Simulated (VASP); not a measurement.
A run of VASP 6.6.1:

File POSCAR:

```
Pt
1.0
    2.6916489754      0.0000000000      0.0000000000
   -1.3458244877      2.3310363908      0.0000000000
    0.0000000000      0.0000000000      4.5525273000
Pt
2
Direct
    0.6666666667      0.3333333333      0.7500000000
    0.3333333333      0.6666666667      0.2500000000
```

File INCAR.step1:

```
SYSTEM = Pt
PREC = Accurate
ENCUT = 630
ISMEAR = 0
SIGMA = 0.15
LREAL = .FALSE.
LASPH = .TRUE.
NELM = 120
NBANDS = 25
GGA = PE
ALGO = Normal
EDIFF = 1E-5
LWAVE = .TRUE.
LCHARG = .FALSE.
GGA_COMPAT = .FALSE.
```

INCAR.step2

```
SYSTEM = Pt
PREC = Accurate
ENCUT = 630
EDIFF = 1E-6
ISMEAR = 0
SIGMA = 0.15
LREAL = .FALSE.
LASPH = .TRUE.
NELM = 120
ALGO = Normal
ISIF = 2
LWAVE = .FALSE.
LCHARG = .FALSE.
METAGGA = R2SCAN
LMIXTAU = .TRUE.
NBANDS = 25
ISTART = 1
GGA_COMPAT = .FALSE.
```

Contents of KPOINTS:

```
Automatic mesh
0
G
  18 18 10
  0 0 0
```

Potentials or basis: VASP PAW PBE potentials, release 64 (Pt_sv_GW).

Command:

```bash
$ cat potpaw_PBE.64/Pt_sv_GW/POTCAR > POTCAR
$ cp INCAR.step1 INCAR
$ mpirun -np 1 vasp_std > vasp.out
$ cp INCAR.step2 INCAR
$ mpirun -np 1 vasp_std > vasp.out
```

Hardware: 1 thread of Intel(R) Xeon(R) Platinum 8259CL CPU @ 2.50GHz (Skylake/Cascade Lake), with other jobs on the host.

Question: Estimate the wall time of this run.

Answer: Run time: 8.4 min on 1 thread of Intel(R) Xeon(R) Platinum 8259CL CPU @ 2.50GHz (Skylake/Cascade Lake) (shared host), peak memory 0.31 GiB. Counts: k points 222.
